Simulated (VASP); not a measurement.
Input of a VASP 6.6.1 run:

Contents of INCAR:

```
PREC = Accurate
ENCUT = 400
EDIFF = 1E-6
ISMEAR = 0
SIGMA = 0.1
LREAL = F
LASPH = T
NELM = 120
ALGO = Normal
ISIF = 2
LWAVE = F
LCHARG = F
GGA = PE
NBANDS = 32
GGA_COMPAT = F
```

File KPOINTS:

```
Automatic mesh
0
Gamma
  4 4 2
```

POSCAR

```
YIn2As2
1.0
    2.1082480000      3.5569200000      0.0094860000
   -2.1549120000      3.5838630000     -0.0232060000
    0.0838360000     -2.3968060000      8.9716860000
Y In As
1 2 2
Direct
    0.5390698778      0.4133377514      0.4918947563
    0.7084680316      0.7587055328      0.1296023950
    0.2712107183      0.2239173287      0.8535913451
    0.1719268698      0.0334526367      0.3002052684
    0.9026523486      0.8072808365      0.6837892230
```

Potentials or basis: VASP PAW PBE potentials, release 64 (Y_sv, In_d, As).

Command:

```console
$ cat potpaw_PBE.64/Y_sv/POTCAR potpaw_PBE.64/In_d/POTCAR potpaw_PBE.64/As/POTCAR > POTCAR
$ mpirun -np 1 vasp_std > vasp.out
```

(1) Estimate the pressure.

(2) Predict the largest force.

(3) What does it give for the band gap on the k mesh?

Answers

(1) -0.7 GPa.

(2) 1.035 eV/Å.

(3) zero (an odd number of electrons rules out a gap without spin polarisation).

Caveat: the k points lie up to 0.43 Å⁻¹ apart, too coarse for converged energies and pressures of a metal; spin-orbit coupling is left out, which moves the levels of the heavy elements; forces of over 1 eV/Å act on the atoms, so gaps and moduli don't describe the material at rest.

The PBE single point behind this (5 atoms in its input) needed 86 s of wall time on one MPI rank of Intel Xeon 8259CL. The host was shared, so the time is rough.
